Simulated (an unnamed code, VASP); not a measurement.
## Sc3BP2 in VASP and in the unnamed code

```xyz
6
Lattice="1.9148 1.1055 8.1854 -1.9148 1.1055 8.1854 0.0000 -2.2111 8.1854" Properties=species:S:1:pos:R:3 pbc="T T T"
Sc    0.0000    0.0000   12.2782
Sc    0.0000    0.0000    7.0120
Sc    0.0000    0.0000   17.5443
B     0.0000    0.0000    0.0000
P     0.0000    0.0000    2.5895
P     0.0000    0.0000   21.9668
```

Alike in both runs: functional PBE; k mesh 12 × 12 × 12; occupations gaussian, width 0.1 eV; no spin polarisation.

The unnamed code relaxed the structure, and its values are those at the end. VASP's run is a single point on that final structure, the one shown.

```csv
,VASP,unnamed code
version,VASP 6.6.1,unnamed code
potentials or method,"VASP PAW PBE potentials, release 64 (Sc_sv, B, P)","scalar-relativistic, plane waves, PAW"
plane-wave cutoff (eV),520,420
valence electrons in the cell,46,46
```

The unnamed code gave:

```
gap on the k mesh at the Fermi level (eV) : none
pressure (GPa)                            : 0.0
```

Task: Estimate VASP's values.

Result: gap on the k mesh at the Fermi level (eV): none; pressure (GPa): 0.2.

A gap of «none» marks a metal or a gap that the smearing closes. The functional is the same, so the differences come from potentials, cutoffs and numerics.

Time and hardware:

- unnamed code: 37 s of wall time on 3 threads of an Intel Xeon Platinum 8375C (Ice Lake), started by `dft run input.yaml --threads 3 --pin off --max-ram 7680MiB --backend cpu --events-out ev --progress --plain --runs-dir out`.

Each run was timed once on a shared host, so it is rough. The unnamed code's time covers its whole relaxation, of 4 steps. The unnamed code was a development build.
